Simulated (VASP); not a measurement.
Runs of VASP 6.6.1 on Zn. The structure is that of space group R-3m (No. 166), or close to it. The cells are those of the table. 

```csv
level,potentials or basis,cell,gap on the mesh (eV),pressure (GPa),largest force (eV/Å)
r2SCAN,"VASP PAW PBE potentials, release 64 (Zn)","a = 2.601, b = 2.601, c = 7.422 Å, angles 100.6, 100.6, 60.0°, 3 atoms",none,2.3,0.02
PBE,"VASP PAW PBE potentials, release 64 (Zn)","a = 2.670, b = 2.670, c = 7.618 Å, angles 100.6, 100.6, 60.0°, 3 atoms",none,(b),0.01
PBE,"VASP PAW PBE potentials, release 64 (Zn)","a = 2.583, b = 2.583, c = 7.371 Å, angles 100.6, 100.6, 60.0°, 3 atoms",none,8.9,0.02
LDA,"VASP PAW LDA potentials, release 64 (Zn)","a = 2.636, b = 2.636, c = 7.521 Å, angles 100.6, 100.6, 60.0°, 3 atoms",none,-6.3,0.01
r2SCAN,"VASP PAW PBE potentials, release 64 (Zn)","a = 2.636, b = 2.636, c = 7.521 Å, angles 100.6, 100.6, 60.0°, 3 atoms",none,-1.4,0.02
PBE,"VASP PAW PBE potentials, release 64 (Zn)","a = 2.653, b = 2.653, c = 7.570 Å, angles 100.6, 100.6, 60.0°, 3 atoms",none,1.3,0.01
PBE,"VASP PAW PBE potentials, release 64 (Zn)","a = 2.619, b = 2.619, c = 7.472 Å, angles 100.6, 100.6, 60.0°, 3 atoms",none,4.4,0.02
r2SCAN,"VASP PAW PBE potentials, release 64 (Zn)","a = 2.619, b = 2.619, c = 7.472 Å, angles 100.6, 100.6, 60.0°, 3 atoms",none,0.3,0.02
r2SCAN,"VASP PAW PBE potentials, release 64 (Zn)","a = 2.583, b = 2.583, c = 7.371 Å, angles 100.6, 100.6, 60.0°, 3 atoms",none,4.5,0.02
PBE,"VASP PAW PBE potentials, release 64 (Zn)","a = 2.636, b = 2.636, c = 7.521 Å, angles 100.6, 100.6, 60.0°, 3 atoms",none,(a),0.02
PBE,"VASP PAW PBE potentials, release 64 (Zn)","a = 2.565, b = 2.565, c = 7.319 Å, angles 100.6, 100.6, 60.0°, 3 atoms",none,11.5,0.02
LDA,"VASP PAW LDA potentials, release 64 (Zn)","a = 2.653, b = 2.653, c = 7.570 Å, angles 100.6, 100.6, 60.0°, 3 atoms",none,(c),0.01
```

Alike in all rows: task single point; no spin polarisation; k mesh 12 × 12 × 4; cutoff (eV) 520; smearing fermi-dirac 0.05 eV.

**Question.** Estimate the missing entries.

**Answer.** (a) 2.6; (b) -0.3; (c) -7.5.

Caveats: the PAW data sets were made with another functional, which shifts forces and pressure a little (at least some runs); the cell stands under pressure (at least some runs); the stress differs along the axes, from 0 to 6 GPa (at least some runs); the stress differs along the axes, from -3 to 3 GPa (at least some runs); the stress differs along the axes, from -9 to -2 GPa (at least some runs); the stress differs along the axes, from -4 to 3 GPa (at least some runs); the stress differs along the axes, from -1 to 5 GPa (at least some runs).

A gap of «none» marks levels without a gap at the run's occupations.

Wall times with 3 atoms in the input: PBE single point (6 runs), 66 to 84 s each on one MPI rank of AMD EPYC 9R45 (Zen 5); LDA single point (2 runs), 98 s to 1.7 min each on one MPI rank of Intel Xeon Platinum 8488C (Sapphire Rapids); r2SCAN single point (4 runs), 3.8 to 4.2 min each on one MPI rank of Intel Xeon 6975P-C (Granite Rapids). Launch command: `mpirun -np 1 vasp_std > vasp.out`. The times give a sense of scale, and aren't a controlled comparison. The hosts were shared with other jobs, which can slow a run.
